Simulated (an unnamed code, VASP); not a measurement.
**Two plane-wave programs on IrOs2**

INCAR

```
PREC = Accurate ; ENCUT = 600
EDIFF = 1E-6 ; ISMEAR = -1
SIGMA = 0.1 ; LREAL = F
LASPH = T ; NELM = 120
ALGO = Normal ; ISIF = 2
LWAVE = F ; LCHARG = F
GGA = PE ; NBANDS = 34
GGA_COMPAT = F
```

File KPOINTS:

```
Automatic mesh
0
Gamma
  8 8 8
```

The input POSCAR:

```
IrOs2
1.0
    0.0000000000      3.5037170000      3.5037170000
    3.5037170000      0.0000000000      3.5037170000
    3.5037170000      3.5037170000      0.0000000000
Os Ir
4 2
Direct
    0.6250000000      0.6250000000      0.6250000000
    0.1250000000      0.6250000000      0.6250000000
    0.6250000000      0.6250000000      0.1250000000
    0.6250000000      0.1250000000      0.6250000000
    0.0000000000      0.0000000000      0.0000000000
    0.2500000000      0.2500000000      0.2500000000
```

Input for the unnamed code:

```yaml
crystal:
  lattice:
    - [0.0, 3.503717, 3.503717]
    - [3.503717, 0.0, 3.503717]
    - [3.503717, 3.503717, 0.0]
  atoms:
    - { symbol: Os, position: [0.625, 0.625, 0.625] }
    - { symbol: Os, position: [0.125, 0.625, 0.625] }
    - { symbol: Os, position: [0.625, 0.625, 0.125] }
    - { symbol: Os, position: [0.625, 0.125, 0.625] }
    - { symbol: Ir, position: [0.0, 0.0, 0.0] }
    - { symbol: Ir, position: [0.25, 0.25, 0.25] }
  symmetry: { tolerance: 0.0003 }
kpoints:
  mp_grid: { grid: [8, 8, 8], shift: [0, 0, 0] }
  band_path:
    path:
      - [0.0, 0.0, 0.0]
      - [0.5, 0.0, 0.5]
      - [0.625, 0.25, 0.625]
      - [0.375, 0.375, 0.75]
      - [0.0, 0.0, 0.0]
      - [0.5, 0.5, 0.5]
      - [0.5, 0.25, 0.75]
      - [0.5, 0.0, 0.5]
    npoints: 8
magnetization:
  spin_polarized: false
scf:
  occupations: { method: fermi_dirac }
  lower_state_search: "off"
  max_iter: 200
hamiltonian:
  pseudopotentials: { kind: paw }
  xc: pbe
basis:
  ecutwfc: 420
  fft_grid_basis: typed
output:
  forces: true
  stress: true
  eigenvalues: true
  bader: true
  populations: true
  elf: true
  write_potential: true
  volumetric_format: npy
  dos:
    e_range: [-12, 8]
    de: 0.05
    projected: { site_lists: { Ir: [Ir], Os: [Os] } }
checkpoint:
  read: saved_state
```

Alike in both runs: task single point; functional PBE; k mesh 8 × 8 × 8; no spin polarisation.

|  | VASP | unnamed code |
| --- | --- | --- |
| version | VASP 6.6.1 | unnamed code |
| potentials or method | VASP PAW PBE potentials, release 64 (Os, Ir) | PAW plane waves |
| plane-wave cutoff (eV) | 600 | 420 |
| occupations | fermi-dirac, width 0.1 eV | fermi-dirac |
| valence electrons in the cell | 50 | 98 |

|  | VASP | unnamed code | unnamed code less VASP |
| --- | --- | --- | --- |
| pressure (GPa) | 29.8 | 28.7 | -1.13 |

Both programs put the cell under a high pressure, so it lies far from rest at this level. VASP's potentials hold 50 valence electrons a cell and the unnamed code's 98, so a difference there can come from the potentials and not from the codes.

Spin-orbit coupling is off throughout.
